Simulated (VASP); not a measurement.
# GeW (CsCl type) (Pm-3m) in VASP: further runs

Runs on GeW (CsCl type). Level: PBE. Tasks: single point.

Everything below comes from runs of VASP 6.6.1. Logs are shortened: lines on timing, memory, paths and dates and some standing lists are left out, and cuts for length are marked.

## 1. The cell of the first run

It takes space group Pm-3m (No. 221, cubic). The conventional cell has a = 2.568 Å, b = 2.568 Å, c = 2.568 Å, α = 90.00°, β = 90.00°, γ = 90.00°. W (site symmetry m-3m) has 8 Ge at 2.22 Å and 6 W at 2.57 Å within 2.9 Å. Ge (site symmetry m-3m) has 8 W at 2.22 Å and 6 Ge at 2.57 Å within 2.9 Å.

## 2. Single point, PBE (8.47 Å³/atom)

Input file INCAR:

```
PREC     = Accurate       # precision mode
ENCUT    = 500            # plane-wave cutoff, eV
EDIFF    = 1E-6           # SCF threshold, eV
ISMEAR   = -1             # smearing method
SIGMA    = 0.05           # smearing width, eV
LREAL    = False          # projectors in reciprocal space
LASPH    = True           # aspherical terms in the spheres
NELM     = 120            # most SCF steps
ALGO     = Normal         # electronic algorithm
ISIF     = 2              # what is computed and relaxed
LWAVE    = False          # write WAVECAR
LCHARG   = False          # write CHGCAR
GGA      = PE             # functional
NBANDS   = 21             # bands
GGA_COMPAT= False
```

Input file KPOINTS:

```
Automatic mesh
0
Gamma
  14 14 14
```

Input file POSCAR:

```
GeW
1.0
    2.5682902017      0.0000000000      0.0000000000
    0.0000000000      2.5682902017      0.0000000000
    0.0000000000      0.0000000000      2.5682902017
W Ge
1 1
Direct
    0.0000000000      0.0000000000      0.0000000000
    0.5000000000      0.5000000000      0.5000000000
```

Potentials or basis: VASP PAW PBE potentials, release 64 (W_sv, Ge_d).

Started as:

```sh
cat potpaw_PBE.64/W_sv/POTCAR potpaw_PBE.64/Ge_d/POTCAR > POTCAR
mpirun -np 1 vasp_std > vasp.out
```

OUTCAR:

```text
PREC = Accurate
   ENCUT = 500
   EDIFF = 1E-6
   ISMEAR = -1
   LREAL = False
   LASPH = True
   NELM = 120
   ISIF = 2
   GGA = PE

 ion  position               nearest neighbor table
   1  0.000  0.000  0.000-   2 2.22   2 2.22   2 2.22   2 2.22   2 2.22   2 2.22   2 2.22   2 2.22

   2  0.500  0.500  0.500-   1 2.22   1 2.22   1 2.22   1 2.22   1 2.22   1 2.22   1 2.22   1 2.22

  LATTYP: Found a simple cubic cell.
 ALAT       =     2.5682902017

  Lattice vectors:

 A1 = (   2.5682902017,   0.0000000000,   0.0000000000)
 A2 = (   0.0000000000,   2.5682902017,   0.0000000000)
 A3 = (   0.0000000000,   0.0000000000,   2.5682902017)

Analysis of symmetry for initial positions (statically):
=====================================================================
 Subroutine PRICEL returns:
 Original cell was already a primitive cell.

 Routine SETGRP: Setting up the symmetry group for a
 simple cubic supercell.

 Subroutine GETGRP returns: Found 48 space group operations
 (whereof 48 operations were pure point group operations)
 out of a pool of 48 trial point group operations.

The static configuration has the point symmetry O_h .

Analysis of symmetry for dynamics (positions and initial velocities):
=====================================================================
 Subroutine PRICEL returns:
 Original cell was already a primitive cell.

 Routine SETGRP: Setting up the symmetry group for a
 simple cubic supercell.

 Subroutine GETGRP returns: Found 48 space group operations
 (whereof 48 operations were pure point group operations)
 out of a pool of 48 trial point group operations.

The dynamic configuration has the point symmetry O_h .

 Subroutine INISYM returns: Found 48 space group operations
 (whereof 48 operations are pure point group operations),
 and found     1 'primitive' translations

----------------------------------------------------------------------------------------

                                     Primitive cell

  volume of cell :      16.9407

  direct lattice vectors                    reciprocal lattice vectors
     2.568290202  0.000000000  0.000000000     0.389364099  0.000000000  0.000000000
     0.000000000  2.568290202  0.000000000     0.000000000  0.389364099  0.000000000
     0.000000000  0.000000000  2.568290202     0.000000000  0.000000000  0.389364099

  length of vectors
     2.568290202  2.568290202  2.568290202     0.389364099  0.389364099  0.389364099

  position of ions in fractional coordinates (direct lattice)
     0.000000000  0.000000000  0.000000000
     0.500000000  0.500000000  0.500000000

  ion indices of the primitive-cell ions
   primitive index   ion index
                 1           1
                 2           2

----------------------------------------------------------------------------------------

 KPOINTS: Automatic mesh

Automatic generation of k-mesh.
 Grid dimensions read from file:
 generate k-points for:   14   14   14

 Generating k-lattice:

  Cartesian coordinates                     Fractional coordinates (reciprocal lattice)
     0.027811721  0.000000000  0.000000000     0.071428571  0.000000000  0.000000000
     0.000000000  0.027811721  0.000000000     0.000000000  0.071428571  0.000000000
     0.000000000  0.000000000  0.027811721     0.000000000  0.000000000  0.071428571

  Length of vectors
     0.027811721  0.027811721  0.027811721

  Shift w.r.t. Gamma in fractional coordinates (k-lattice)
     0.000000000  0.000000000  0.000000000

 Subroutine IBZKPT returns following result:
 ===========================================

 Found    120 irreducible k-points:

 Following reciprocal coordinates:
            Coordinates               Weight
  0.000000  0.000000  0.000000      1.000000
  0.071429  0.000000  0.000000      6.000000
  0.142857  0.000000  0.000000      6.000000
  0.214286  0.000000  0.000000      6.000000
  0.285714  0.000000  0.000000      6.000000
  0.357143  0.000000  0.000000      6.000000
[... 16 lines left out ...]
  0.285714  0.214286  0.000000     24.000000
  0.357143  0.214286  0.000000     24.000000
 [... further k-points ...]
   k-points           NKPTS =    120   k-points in BZ     NKDIM =    120   number of bands    NBANDS=     21
   number of dos      NEDOS =    301   number of ions     NIONS =      2
   total plane-waves  NPLWV =   8000
   dimension x,y,z NGX =    20 NGY =   20 NGZ =   20
   dimension x,y,z NGXF=    40 NGYF=   40 NGZF=   40
   ions per type =               1   1
   NGX,Y,Z   is equivalent  to a cutoff of  12.95, 12.95, 12.95 a.u.
   NGXF,Y,Z  is equivalent  to a cutoff of  25.89, 25.89, 25.89 a.u.
 SYSTEM =  unknown system
   PREC   = accura    normal or accurate (medium, high low for compatibility)
   ISTART =      0    job   : 0-new  1-cont  2-samecut
   ICHARG =      2    charge: 1-file 2-atom 10-const
   ISPIN  =      1    spin polarized calculation?
   LNONCOLLINEAR =      F non collinear calculations
   LSORBIT =      F    spin-orbit coupling
   LASPH  =      T    aspherical Exc in radial PAW
   ENCUT  =  500.0 eV  36.75 Ry    6.06 a.u.   4.68  4.68  4.68*2*pi/ulx,y,z
   NELM   =    120;   NELMIN=  2; NELMDL= -5     # of ELM steps
   EDIFF  = 0.1E-05   stopping-criterion for ELM
   LREAL  =      F    real-space projection
   EDIFFG = 0.1E-04   stopping-criterion for IOM
   NSW    =      0    number of steps for IOM
   IBRION =     -1    ionic relax: 0-MD 1-quasi-New 2-CG
   NFREE  =      0    steps in history (QN), initial steepest desc. (CG)
   ISIF   =      2    stress and relaxation
   ISYM   =      2    0-nonsym 1-usesym 2-fastsym
   POTIM  = 0.5000    time-step for ionic-motion
   TEBEG  =    0.0;   TEEND  =   0.0 temperature during run
   PSTRESS=    0.0 pullay stress
   NELECT =      28.0000    total number of electrons
   NUPDOWN=      -1.0000    fix difference up-down
   EMIN   =  10.00;   EMAX   =-10.00  energy-range for DOS
   EFERMI =   0.00;   METHOD = LEGACY
   ISMEAR =    -1;   SIGMA  =   0.05  broadening in eV -4-tet -1-fermi 0-gaus
   EFERMI_NEDOS =   21; number of points for ismear=-14 and -15
   IALGO  =     38    algorithm
   IMIX   =      4    mixing-type and parameters
     AMIX     =   0.40;   BMIX     =  1.00
     AMIX_MAG =   1.60;   BMIX_MAG =  1.00
  volume/ion in A,a.u.               =       8.47        57.16
  Fermi-wavevector in a.u.,A,eV,Ry     =   1.935605  3.657763 50.975137  3.746567
  Thomas-Fermi vector in A             =   2.966622
   LORBIT       =      0    0 simple, 1 ext, 2 COOP (PROOUT), +10 PAW based schemes
   GGA     = PE    functional components
   LHFCALC =     F    Hartree Fock is set to
   AEXX    =    0.0000 exact exchange contribution
   IVDW    =     0    specifies the selected vdW correction
   LEPSILON=     F    determine dielectric tensor
   LRPA    =     F    only Hartree local field effects (RPA)
 non-spin polarized calculation
  energy-cutoff  :      500.00
  volume of cell :       16.94
 maximum number of plane-waves:       449
 NGX is ok and might be reduce to    20

 number of electron      28.0000002 magnetization

 Free energy of the ion-electron system (eV)
  ---------------------------------------------------
  ext. energy  EPLUGINS =         0.00000000
  ---------------------------------------------------
  free energy    TOTEN  =        -4.83765526 eV

  energy without entropy =       -4.82604734  energy(sigma->0) =       -4.83185130

 E-fermi :  20.8571     XC(G=0): -16.8499

 val. band max:       20.8538549979   @ k =   0.3571   0.2857   0.0714
 cond. band min:      20.8593982136   @ k =   0.5000   0.4286   0.0714
 fundamental gap:      0.0055432157
 Fermi energy:        20.8570627002

 k-point     1 :       0.0000    0.0000    0.0000
  band No.  band energies     occupation
      1     -52.6295      2.00000
      2     -16.7679      2.00000
      3     -16.7679      2.00000
      4     -16.7679      2.00000
      5      -5.6253      2.00000
      6      -5.6253      2.00000
[... 13 lines left out ...]
     20      37.5868      0.00000
     21      39.3099      0.00000

 k-point     2 :       0.0714    0.0000    0.0000
  band No.  band energies     occupation
      1     -52.6212      2.00000
      2     -16.8955      2.00000
      3     -16.7609      2.00000
      4     -16.7609      2.00000
      5      -5.6197      2.00000
      6      -5.5956      2.00000
[... 13 lines left out ...]
     20      37.8450      0.00000
     21      39.6520      0.00000

 k-point     3 :       0.1429    0.0000    0.0000
  band No.  band energies     occupation
      1     -52.5978      2.00000
      2     -17.2407      2.00000
      3     -16.7414      2.00000
      4     -16.7414      2.00000
      5      -5.6042      2.00000
      6      -5.5137      2.00000
[... 13 lines left out ...]
     20      38.1107      0.00000
     21      40.6173      0.00000

 k-point     4 :       0.2143    0.0000    0.0000
  band No.  band energies     occupation
      1     -52.5638      2.00000
      2     -17.7114      2.00000
      3     -16.7132      2.00000
      4     -16.7132      2.00000
      5      -5.5816      2.00000
      6      -5.3982      2.00000
[... 13 lines left out ...]
     20      38.1650      0.00000
     21      41.8949      0.00000

 k-point     5 :       0.2857    0.0000    0.0000
  band No.  band energies     occupation
      1     -52.5259      2.00000
      2     -18.2008      2.00000
      3     -16.6817      2.00000
      4     -16.6817      2.00000
      5      -5.5566      2.00000
      6      -5.2727      2.00000
[... 13 lines left out ...]
     20      38.0678      0.00000
     21      42.4100      0.00000
[... 382 lines left out ...]
     20      35.9938      0.00000
     21      38.2207      0.00000

 k-point    22 :       0.2143    0.2143    0.0000
  band No.  band energies     occupation
      1     -52.5004      2.00000
      2     -17.6840      2.00000
      3     -17.5066      2.00000
      4     -16.6372      2.00000
      5      -5.4807      2.00000
      6      -5.2922      2.00000
[... 13 lines left out ...]
     20      37.2883      0.00000
     21      42.4568      0.00000

 k-point    23 :       0.2857    0.2143    0.0000
  band No.  band energies     occupation
      1     -52.4638      2.00000
      2     -18.0716      2.00000
      3     -17.5147      2.00000
      4     -16.5932      2.00000
      5      -5.4578      2.00000
      6      -5.2606      2.00000
[... 13 lines left out ...]
     20      38.1785      0.00000
     21      41.3770      0.00000

 k-point    24 :       0.3571    0.2143    0.0000
  band No.  band energies     occupation
      1     -52.4307      2.00000
      2     -18.4579      2.00000
      3     -17.4629      2.00000
      4     -16.5533      2.00000
      5      -5.4444      2.00000
      6      -5.2577      2.00000
[... 13 lines left out ...]
     20      37.5829      0.00000
     21      40.8170      0.00000

 [... further k-points ...]

------------------------ aborting loop because EDIFF is reached ----------------------------------------

  FORCE on cell =-STRESS in cart. coord.  units (eV):
  Direction    XX          YY          ZZ          XY          YZ          ZX
  --------------------------------------------------------------------------------------
  -------------------------------------------------------------------------------------
  Total       49.0054687     49.0054687     49.0054687      0.0000000      0.0000000     -0.0000000
  in kB     4634.7129851   4634.7129851   4634.7129851      0.0000000      0.0000000     -0.0000000
  external PRESSURE =    4634.7129851 kB  Pullay stress =       0.0000000 kB

 VOLUME and BASIS-vectors are now :
 -----------------------------------------------------------------------------
  energy-cutoff  :      500.00
  volume of cell :       16.94
      direct lattice vectors                 reciprocal lattice vectors
     2.568290202  0.000000000  0.000000000     0.389364099  0.000000000  0.000000000
     0.000000000  2.568290202  0.000000000     0.000000000  0.389364099  0.000000000
     0.000000000  0.000000000  2.568290202     0.000000000  0.000000000  0.389364099

 POSITION                                       TOTAL-FORCE (eV/Angst)
 -----------------------------------------------------------------------------------
      0.00000      0.00000      0.00000         0.000000      0.000000      0.000000
      1.28415      1.28415      1.28415         0.000000      0.000000      0.000000
 -----------------------------------------------------------------------------------
    total drift:                               -0.000000      0.000000     -0.000000

  FREE ENERGIE OF THE ION-ELECTRON SYSTEM (eV)
  ---------------------------------------------------
  free  energy   TOTEN  =        -4.8376552616 eV

  energy  without entropy=       -4.8260473358  energy(sigma->0) =       -4.83185130
```

Run time: 28 s. Hardware: 1 thread of Intel Xeon 8481C, shared host; peak memory 0.16 GiB.

What came out:

```
Free energy            : -4.8377 eV
Pressure               : 463.5 GPa
Band gap on the k mesh : zero (bands 14 and 15 overlap by 10.16 eV)
```

Levels at points of the mesh, in eV from the Fermi level:
| k point | band 10 | band 11 | band 12 | band 13 | band 14 | band 15 | band 16 | band 17 | band 18 | band 19 |
| --- | --- | --- | --- | --- | --- | --- | --- | --- | --- | --- |
| (0.00, 0.00, 0.00) | -18.54 | -7.37 | -7.37 | 3.22 | 3.22 | 3.22 | 4.31 | 4.31 | 4.31 | 16.73 |
| (0.50, 0.00, 0.00) | -12.37 | -10.82 | -6.25 | -4.16 | -4.16 | 3.52 | 6.40 | 7.43 | 14.63 | 15.02 |
| (0.50, 0.50, 0.00) | -14.23 | -5.74 | -4.58 | -4.58 | -0.92 | -0.92 | 7.43 | 7.89 | 11.03 | 12.31 |
| (0.50, 0.50, 0.50) | -11.52 | -11.52 | -11.52 | -4.36 | 7.93 | 7.93 | 7.95 | 7.95 | 7.95 | 16.41 |

Caveat: the cell stands under pressure; spin-orbit coupling is left out, which moves the levels of the heavy elements.

(Continued in part 2 of 2.)
